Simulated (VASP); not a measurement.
# PbS (Fm-3m) in VASP: single point with PBE

Aim: the single point of PbS with PBE.

Program: VASP 6.6.1. These are calculated values, not measurements. Logs are shortened: lines on timing, memory, paths and dates and some standing lists are left out, and cuts for length are marked.

### Step 1. The cell of the first run

The structure is cubic, space group Fm-3m (No. 225). The conventional cell has a = 6.012 Å, b = 6.012 Å, c = 6.012 Å, α = 90.00°, β = 90.00°, γ = 90.00°. Pb (site symmetry m-3m) has 6 S at 3.01 Å within 4.0 Å. Within 4.0 Å of S (site symmetry m-3m) lie 6 Pb at 3.01 Å.

### Step 2. Single point, PBE

INCAR

```
SYSTEM = PbS
PREC = Accurate
ENCUT = 500
EDIFF = 1E-6
ISMEAR = 0
SIGMA = 0.02
LREAL = .False.
LASPH = .True.
NELM = 120
ALGO = Normal
ISIF = 2
LWAVE = .False.
LCHARG = .True.
GGA = PE
LELF = .True.
LVHAR = .True.
NBANDS = 17
GGA_COMPAT = .False.
```

KPOINTS

```
Automatic mesh
0
Gamma
  10 10 10
  0 0 0
```

POSCAR

```
PbS
1.0
    0.0000000000      3.0058711666      3.0058711666
    3.0058711666      0.0000000000      3.0058711666
    3.0058711666      3.0058711666      0.0000000000
Pb S
1 1
Direct
    0.0000000000      0.0000000000      0.0000000000
    0.5000000000      0.5000000000      0.5000000000
```

Potentials or basis: VASP PAW PBE potentials, release 64 (Pb_d, S).

The run is started by

```
> cat potpaw_PBE.64/Pb_d/POTCAR potpaw_PBE.64/S/POTCAR > POTCAR
> mpirun -np 1 vasp_std > vasp.out
```

OUTCAR:

```text
SYSTEM = PbS
   PREC = Accurate
   ENCUT = 500
   EDIFF = 1E-6
   ISMEAR = 0
   LREAL = .False.
   LASPH = .True.
   NELM = 120
   ISIF = 2
   GGA = PE

 ion  position               nearest neighbor table
   1  0.000  0.000  0.000-   2 3.01   2 3.01   2 3.01   2 3.01   2 3.01   2 3.01
   2  0.500  0.500  0.500-   1 3.01   1 3.01   1 3.01   1 3.01   1 3.01   1 3.01

  LATTYP: Found a face centered cubic cell.
 ALAT       =     6.0117423332

  Lattice vectors:

 A1 = (   0.0000000000,   3.0058711666,   3.0058711666)
 A2 = (   3.0058711666,   0.0000000000,   3.0058711666)
 A3 = (   3.0058711666,   3.0058711666,   0.0000000000)

Analysis of symmetry for initial positions (statically):
=====================================================================
 Subroutine PRICEL returns:
 Original cell was already a primitive cell.

 Routine SETGRP: Setting up the symmetry group for a
 face centered cubic supercell.

 Subroutine GETGRP returns: Found 48 space group operations
 (whereof 48 operations were pure point group operations)
 out of a pool of 48 trial point group operations.

The static configuration has the point symmetry O_h .

Analysis of symmetry for dynamics (positions and initial velocities):
=====================================================================
 Subroutine PRICEL returns:
 Original cell was already a primitive cell.

 Routine SETGRP: Setting up the symmetry group for a
 face centered cubic supercell.

 Subroutine GETGRP returns: Found 48 space group operations
 (whereof 48 operations were pure point group operations)
 out of a pool of 48 trial point group operations.

The dynamic configuration has the point symmetry O_h .

 Subroutine INISYM returns: Found 48 space group operations
 (whereof 48 operations are pure point group operations),
 and found     1 'primitive' translations

----------------------------------------------------------------------------------------

                                     Primitive cell

  volume of cell :      54.3177

  direct lattice vectors                    reciprocal lattice vectors
     0.000000000  3.005871167  3.005871167    -0.166341128  0.166341128  0.166341128
     3.005871167  0.000000000  3.005871167     0.166341128 -0.166341128  0.166341128
     3.005871167  3.005871167  0.000000000     0.166341128  0.166341128 -0.166341128

  length of vectors
     4.250943771  4.250943771  4.250943771     0.288111285  0.288111285  0.288111285

  position of ions in fractional coordinates (direct lattice)
     0.000000000  0.000000000  0.000000000
     0.500000000  0.500000000  0.500000000

  ion indices of the primitive-cell ions
   primitive index   ion index
                 1           1
                 2           2

----------------------------------------------------------------------------------------

 KPOINTS: Automatic mesh

Automatic generation of k-mesh.
 Grid dimensions read from file:
 generate k-points for:   10   10   10

 Generating k-lattice:

  Cartesian coordinates                     Fractional coordinates (reciprocal lattice)
    -0.016634113  0.016634113  0.016634113     0.100000000  0.000000000  0.000000000
     0.016634113 -0.016634113  0.016634113     0.000000000  0.100000000  0.000000000
     0.016634113  0.016634113 -0.016634113     0.000000000  0.000000000  0.100000000

  Length of vectors
     0.028811128  0.028811128  0.028811128

  Shift w.r.t. Gamma in fractional coordinates (k-lattice)
     0.000000000  0.000000000  0.000000000

 Subroutine IBZKPT returns following result:
 ===========================================

 Found     47 irreducible k-points:

 Following reciprocal coordinates:
            Coordinates               Weight
  0.000000  0.000000  0.000000      1.000000
  0.100000  0.000000  0.000000      8.000000
  0.200000  0.000000  0.000000      8.000000
  0.300000  0.000000  0.000000      8.000000
  0.400000  0.000000  0.000000      8.000000
  0.500000  0.000000  0.000000      4.000000
[... 16 lines left out ...]
  0.300000  0.300000  0.000000      6.000000
  0.400000  0.300000  0.000000     24.000000
 [... further k-points ...]
   k-points           NKPTS =     47   k-points in BZ     NKDIM =     47   number of bands    NBANDS=     17
   number of dos      NEDOS =    301   number of ions     NIONS =      2
   total plane-waves  NPLWV =  32768
   dimension x,y,z NGX =    32 NGY =   32 NGZ =   32
   dimension x,y,z NGXF=    64 NGYF=   64 NGZF=   64
   ions per type =               1   1
   NGX,Y,Z   is equivalent  to a cutoff of  12.51, 12.51, 12.51 a.u.
   NGXF,Y,Z  is equivalent  to a cutoff of  25.03, 25.03, 25.03 a.u.
 SYSTEM =  PbS
   PREC   = accura    normal or accurate (medium, high low for compatibility)
   ISTART =      0    job   : 0-new  1-cont  2-samecut
   ICHARG =      2    charge: 1-file 2-atom 10-const
   ISPIN  =      1    spin polarized calculation?
   LNONCOLLINEAR =      F non collinear calculations
   LSORBIT =      F    spin-orbit coupling
   LASPH  =      T    aspherical Exc in radial PAW
   ENCUT  =  500.0 eV  36.75 Ry    6.06 a.u.   7.75  7.75  7.75*2*pi/ulx,y,z
   NELM   =    120;   NELMIN=  2; NELMDL= -5     # of ELM steps
   EDIFF  = 0.1E-05   stopping-criterion for ELM
   LREAL  =      F    real-space projection
   EDIFFG = 0.1E-04   stopping-criterion for IOM
   NSW    =      0    number of steps for IOM
   IBRION =     -1    ionic relax: 0-MD 1-quasi-New 2-CG
   NFREE  =      0    steps in history (QN), initial steepest desc. (CG)
   ISIF   =      2    stress and relaxation
   ISYM   =      2    0-nonsym 1-usesym 2-fastsym
   POTIM  = 0.5000    time-step for ionic-motion
   TEBEG  =    0.0;   TEEND  =   0.0 temperature during run
   PSTRESS=    0.0 pullay stress
   NELECT =      20.0000    total number of electrons
   NUPDOWN=      -1.0000    fix difference up-down
   EMIN   =  10.00;   EMAX   =-10.00  energy-range for DOS
   EFERMI =   0.00;   METHOD = LEGACY
   ISMEAR =     0;   SIGMA  =   0.02  broadening in eV -4-tet -1-fermi 0-gaus
   EFERMI_NEDOS =   21; number of points for ismear=-14 and -15
   IALGO  =     38    algorithm
   IMIX   =      4    mixing-type and parameters
     AMIX     =   0.40;   BMIX     =  1.00
     AMIX_MAG =   1.60;   BMIX_MAG =  1.00
  volume/ion in A,a.u.               =      27.16       183.28
  Fermi-wavevector in a.u.,A,eV,Ry     =   1.173378  2.217362 18.732706  1.376815
  Thomas-Fermi vector in A             =   2.309792
   LORBIT       =      0    0 simple, 1 ext, 2 COOP (PROOUT), +10 PAW based schemes
   GGA     = PE    functional components
   LHFCALC =     F    Hartree Fock is set to
   AEXX    =    0.0000 exact exchange contribution
   IVDW    =     0    specifies the selected vdW correction
   LEPSILON=     F    determine dielectric tensor
   LRPA    =     F    only Hartree local field effects (RPA)
 non-spin polarized calculation
 Gauss-broadening in eV      SIGMA  =   0.02
  energy-cutoff  :      500.00
  volume of cell :       54.32
 maximum number of plane-waves:      1411
   NGX = 15   NGY = 15   NGZ = 15

 number of electron      20.0000003 magnetization

 Free energy of the ion-electron system (eV)
  ---------------------------------------------------
  ext. energy  EPLUGINS =         0.00000000
  ---------------------------------------------------
  free energy    TOTEN  =        -8.76946144 eV

  energy without entropy =       -8.76946144  energy(sigma->0) =       -8.76946144

 E-fermi :   5.4067     XC(G=0):  -9.4939

 val. band max:        5.2623837173   @ k =   0.5000   0.0000   0.0000
 cond. band min:       5.7658969979   @ k =   0.5000   0.0000   0.0000
 fundamental gap:      0.5035132806
 Fermi energy:         5.4067436705

 k-point     1 :       0.0000    0.0000    0.0000
  band No.  band energies     occupation
      1     -11.4625      2.00000
      2     -11.4625      2.00000
      3     -11.4625      2.00000
      4     -11.4451      2.00000
      5     -11.4451      2.00000
      6      -7.9393      2.00000
[... 9 lines left out ...]
     16      12.1334      0.00000
     17      14.0734      0.00000

 k-point     2 :       0.1000    0.0000    0.0000
  band No.  band energies     occupation
      1     -11.4620      2.00000
      2     -11.4603      2.00000
      3     -11.4603      2.00000
      4     -11.4459      2.00000
      5     -11.4459      2.00000
      6      -7.8590      2.00000
[... 9 lines left out ...]
     16      12.3715      0.00000
     17      14.8459      0.00000

 k-point     3 :       0.2000    0.0000    0.0000
  band No.  band energies     occupation
      1     -11.4609      2.00000
      2     -11.4602      2.00000
      3     -11.4602      2.00000
      4     -11.4426      2.00000
      5     -11.4426      2.00000
      6      -7.6296      2.00000
[... 9 lines left out ...]
     16      12.9360      0.00000
     17      16.3079      0.00000

 k-point     4 :       0.3000    0.0000    0.0000
  band No.  band energies     occupation
      1     -11.4661      2.00000
      2     -11.4661      2.00000
      3     -11.4598      2.00000
      4     -11.4324      2.00000
      5     -11.4324      2.00000
      6      -7.2933      2.00000
[... 9 lines left out ...]
     16      13.7702      0.00000
     17      17.4418      0.00000
[... 343 lines left out ...]
      1     -11.4709      2.00000
      2     -11.4594      2.00000
      3     -11.4565      2.00000
      4     -11.4433      2.00000
      5     -11.4316      2.00000
      6      -7.1744      2.00000
[... 9 lines left out ...]
     16      15.1274      0.00000
     17      15.5544      0.00000

 k-point    23 :       0.3000    0.3000    0.0000
  band No.  band energies     occupation
      1     -11.5130      2.00000
      2     -11.4764      2.00000
      3     -11.4306      2.00000
      4     -11.4289      2.00000
      5     -11.4289      2.00000
      6      -7.0605      2.00000
[... 9 lines left out ...]
     16      15.7223      0.00000
     17      16.1431      0.00000

 k-point    24 :       0.4000    0.3000    0.0000
  band No.  band energies     occupation
      1     -11.5295      2.00000
      2     -11.4763      2.00000
      3     -11.4336      2.00000
      4     -11.4234      2.00000
      5     -11.4187      2.00000
      6      -6.7987      2.00000
[... 9 lines left out ...]
     16      16.2209      0.00000
     17      16.9027      0.00000

 [... further k-points ...]

------------------------ aborting loop because EDIFF is reached ----------------------------------------

  FORCE on cell =-STRESS in cart. coord.  units (eV):
  Direction    XX          YY          ZZ          XY          YZ          ZX
  --------------------------------------------------------------------------------------
  -------------------------------------------------------------------------------------
  Total       -0.0478538     -0.0478538     -0.0478538     -0.0000000     -0.0000000      0.0000000
  in kB       -1.4115174     -1.4115174     -1.4115174     -0.0000000     -0.0000000      0.0000000
  external PRESSURE =      -1.4115174 kB  Pullay stress =       0.0000000 kB

 VOLUME and BASIS-vectors are now :
 -----------------------------------------------------------------------------
  energy-cutoff  :      500.00
  volume of cell :       54.32
      direct lattice vectors                 reciprocal lattice vectors
     0.000000000  3.005871167  3.005871167    -0.166341128  0.166341128  0.166341128
     3.005871167  0.000000000  3.005871167     0.166341128 -0.166341128  0.166341128
     3.005871167  3.005871167  0.000000000     0.166341128  0.166341128 -0.166341128

 POSITION                                       TOTAL-FORCE (eV/Angst)
 -----------------------------------------------------------------------------------
      0.00000      0.00000      0.00000         0.000000     -0.000000     -0.000000
      3.00587      3.00587      3.00587         0.000000      0.000000      0.000000
 -----------------------------------------------------------------------------------
    total drift:                                0.000000     -0.000000     -0.000000

  FREE ENERGIE OF THE ION-ELECTRON SYSTEM (eV)
  ---------------------------------------------------
  free  energy   TOTEN  =        -8.7694614385 eV

  energy  without entropy=       -8.7694614385  energy(sigma->0) =       -8.76946144
```

Run time: 17 s. Hardware: 1 thread of Intel Xeon 8481C, shared host; peak memory 0.2 GiB.

What came out:

```yaml
Free_energy: -8.7695 eV
Pressure: -0.1 GPa
Band_gap_on_the_k_mesh: 0.50 eV
```

Levels at points of the mesh, in eV from the valence-band top:
| k point | band 7 | band 8 | band 9 | band 10 | band 11 | band 12 | band 13 | band 14 |
| --- | --- | --- | --- | --- | --- | --- | --- | --- |
| (0.00, 0.00, 0.00) | -6.07 | -1.94 | -1.94 | -1.94 | 5.13 | 5.13 | 5.13 | 6.87 |
| (0.50, 0.00, 0.00) | -8.58 | -1.57 | -1.57 | 0.00 | 0.50 | 2.09 | 2.09 | 8.65 |
| (0.50, 0.50, 0.00) | -7.11 | -4.82 | -3.14 | -3.14 | 4.08 | 5.48 | 5.57 | 5.57 |

Caveat: spin-orbit coupling is left out, which moves the levels of the heavy elements. A k mesh can miss the band edges.
